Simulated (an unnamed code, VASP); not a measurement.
## Al: VASP beside the unnamed code

The input INCAR:

```
SYSTEM = Al
  ALGO = Normal
  EDIFF = 1E-6
  ENCUT = 500
  GGA_COMPAT = .FALSE.
  ISIF = 2
  ISMEAR = 1
  LASPH = .TRUE.
  LCHARG = .TRUE.
  LELF = .TRUE.
  LREAL = .FALSE.
  LVHAR = .TRUE.
  LWAVE = .FALSE.
  NBANDS = 8
  NELM = 120
  PREC = Accurate
  SIGMA = 0.05
```

File KPOINTS:

```
k-points
0
G
  14 14 14
  0 0 0
```

Contents of POSCAR:

```
Al
1.0
    0.0000000000      2.0248050000      2.0248050000
    2.0248050000      0.0000000000      2.0248050000
    2.0248050000      2.0248050000      0.0000000000
Al
1
Direct
    0.0000000000      0.0000000000      0.0000000000
```

Input for the unnamed code:

```yaml
crystal:
  lattice:
    bravais: fcc
    a: 4.04961
  space_group: 225
  atoms:
    - { symbol: Al, position: [0.0, 0.0, 0.0] }
  reduce_to_primitive: true
basis:
  ecutwfc: 550.0
kpoints:
  mp_grid:
    grid: [14, 14, 14]
hamiltonian:
  xc: lda
  pseudopotentials:
    kind: paw
scf:
  occupations:
    method: methfessel_paxton
    width: 0.05
output:
  stress: true
```

Alike in both runs: task single point; functional LDA; k mesh 14 × 14 × 14; occupations methfessel-paxton of order 1, width 0.05 eV; no spin polarisation.

```csv
,VASP,unnamed code
version,VASP 6.6.1,unnamed code
potentials or method,"VASP PAW LDA potentials, release 64 (Al), cutoff 500 eV","plane waves, PAW"
valence electrons in the cell,3,3
```

|  | VASP | unnamed code | unnamed code less VASP |
| --- | --- | --- | --- |
| pressure (GPa) | -4.0 | -4.0 | -0.06 |

LDA's correlation is that of Perdew and Zunger in VASP and of Perdew and Wang (1992) in the unnamed code.
